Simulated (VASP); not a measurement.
# Li16H5F11: single point with PBEsol

Li16H5F11:

```
CELL_PARAMETERS angstrom
8.01733 0.00000 0.00000
0.00000 8.01733 0.00000
0.00000 0.00000 8.01733
ATOMIC_POSITIONS crystal
F 0.24920 0.00020 0.99944
F 0.24945 0.49879 0.99910
F 0.24980 0.49972 0.50011
F 0.75023 0.99952 0.00022
F 0.74974 0.99982 0.50029
F 0.99971 0.24967 0.00002
F 0.00000 0.24960 0.50011
F 0.99982 0.74990 0.50054
F 0.49971 0.24982 0.49996
F 0.50013 0.74939 0.50099
F 0.99953 0.00019 0.24988
F 0.99976 0.99960 0.75020
F 0.99970 0.49965 0.74995
F 0.49995 0.99959 0.75050
F 0.49959 0.49960 0.74986
F 0.24904 0.25045 0.24988
F 0.24994 0.24958 0.74978
F 0.24993 0.74952 0.75045
F 0.75016 0.24891 0.25044
F 0.74982 0.24987 0.75015
F 0.74983 0.75133 0.25117
F 0.74977 0.74962 0.75046
H 0.25055 0.99867 0.49807
H 0.74848 0.50058 0.00188
H 0.74961 0.49967 0.49804
H 0.00018 0.74821 0.00215
H 0.50061 0.25030 0.00212
H 0.49957 0.74862 0.00271
H 0.99907 0.50137 0.24917
H 0.49827 0.99911 0.24917
H 0.50020 0.50076 0.24832
H 0.25093 0.74943 0.24910
Li 0.00017 0.00041 0.00047
Li 0.99927 0.99960 0.49963
Li 0.00104 0.49931 0.99914
Li 0.00104 0.50005 0.50057
Li 0.49900 0.99933 0.99957
Li 0.50036 0.99927 0.50103
Li 0.49805 0.49974 0.99965
Li 0.49841 0.50024 0.50103
Li 0.24901 0.24990 0.00069
Li 0.24998 0.25073 0.49898
Li 0.24985 0.74911 0.00034
Li 0.25033 0.74857 0.50008
Li 0.75051 0.24916 0.00163
Li 0.74982 0.24942 0.49908
Li 0.74935 0.75034 0.00174
Li 0.74966 0.75066 0.49957
Li 0.24930 0.00035 0.24765
Li 0.24964 0.99944 0.75163
Li 0.24997 0.49915 0.24818
Li 0.24994 0.49978 0.75065
Li 0.75023 0.99989 0.24902
Li 0.74982 0.99980 0.75106
Li 0.74949 0.50044 0.24901
Li 0.74927 0.50006 0.75132
Li 0.99911 0.24950 0.25055
Li 0.99953 0.24982 0.74961
Li 0.99803 0.75054 0.25178
Li 0.99924 0.74945 0.74905
Li 0.50036 0.25011 0.25155
Li 0.50012 0.24994 0.74890
Li 0.50125 0.74954 0.25158
Li 0.50031 0.74930 0.74921
```

```
Program             : VASP 6.6.1
Task                : single point
Functional          : PBEsol
Potentials or basis : VASP PAW PBE potentials, release 64 (F, H, Li_sv)
Cutoff              : 880 eV
k mesh              : 1 × 1 × 1, shifted
Occupations         : fermi-dirac, width 0.05 eV
Spin                : no spin polarisation
```

| Quantity | Value |
| --- | --- |
| Pressure | 0.1 GPa |
| Largest force | 0.048 eV/Å |
| Band gap on the k mesh | 5.96 eV |

Forces in eV/Å, atoms in the order of the input:
```
F    0.003 -0.005  0.006
F    0.000  0.001  0.004
F   -0.001 -0.001 -0.005
F   -0.008 -0.009  0.002
F   -0.013 -0.005 -0.001
F   -0.012 -0.002  0.008
F   -0.004 -0.001 -0.011
F   -0.006 -0.007  0.000
F   -0.003  0.002 -0.009
F    0.001 -0.004 -0.002
F   -0.006 -0.004  0.000
F   -0.004 -0.014  0.003
F   -0.017  0.000 -0.001
F   -0.007 -0.011  0.013
F   -0.002 -0.003  0.002
F    0.000  0.006 -0.002
F    0.005 -0.007  0.003
F    0.000 -0.007  0.009
F   -0.007 -0.001 -0.003
F   -0.014  0.008  0.007
F   -0.006 -0.007 -0.005
F   -0.007 -0.012  0.003
H    0.001 -0.002 -0.003
H    0.001 -0.002 -0.003
H    0.000  0.004 -0.002
H   -0.010 -0.006  0.000
H   -0.006  0.000  0.002
H    0.001  0.002  0.002
H   -0.005  0.002  0.001
H   -0.002 -0.003 -0.003
H   -0.002  0.001 -0.002
H   -0.003 -0.002  0.003
Li  -0.010 -0.021 -0.027
Li   0.037  0.018  0.025
Li  -0.021  0.009  0.022
Li  -0.034 -0.003 -0.010
Li   0.028  0.017  0.011
Li  -0.014  0.015 -0.028
Li   0.025 -0.001  0.004
Li   0.030 -0.016 -0.021
Li   0.025 -0.003 -0.022
Li  -0.005 -0.026  0.032
Li   0.007  0.039 -0.015
Li  -0.008  0.036 -0.005
Li  -0.014  0.008 -0.032
Li   0.005  0.011  0.034
Li   0.008 -0.004 -0.022
Li   0.017 -0.038  0.021
Li   0.008 -0.002  0.018
Li   0.005  0.006 -0.028
Li  -0.004  0.014  0.021
Li  -0.004  0.002 -0.030
Li  -0.012  0.002  0.046
Li   0.006  0.002 -0.041
Li   0.012 -0.015  0.036
Li   0.014 -0.004 -0.025
Li   0.028  0.011 -0.014
Li   0.019  0.002  0.016
Li   0.012 -0.008 -0.007
Li   0.016  0.016  0.017
Li  -0.001 -0.006 -0.035
Li  -0.006  0.000  0.032
Li  -0.026  0.005 -0.017
Li  -0.011  0.022  0.025
```

Stress tensor (GPa, compression positive):
```
 0.14 -0.06  0.00
-0.06  0.15  0.00
 0.00  0.00  0.06
```

Levels at points of the mesh, in eV from the valence-band top:
```tsv
k point	band 127	band 128	band 129	band 130	band 131	band 132	band 133	band 134
(0.25, 0.25, 0.25)	-0.60	-0.33	-0.06	0.00	5.96	6.15	6.29	6.36
```

It took 4.5 min on 1 thread of AMD EPYC 9R45 96-Core Processor (Zen 5), on a shared host, peak memory 0.96 GiB.

Caveat: the PAW data sets were made with another functional, which shifts forces and pressure a little; a shifted mesh leaves out Γ, where band edges can lie. A k mesh can miss the band edges.
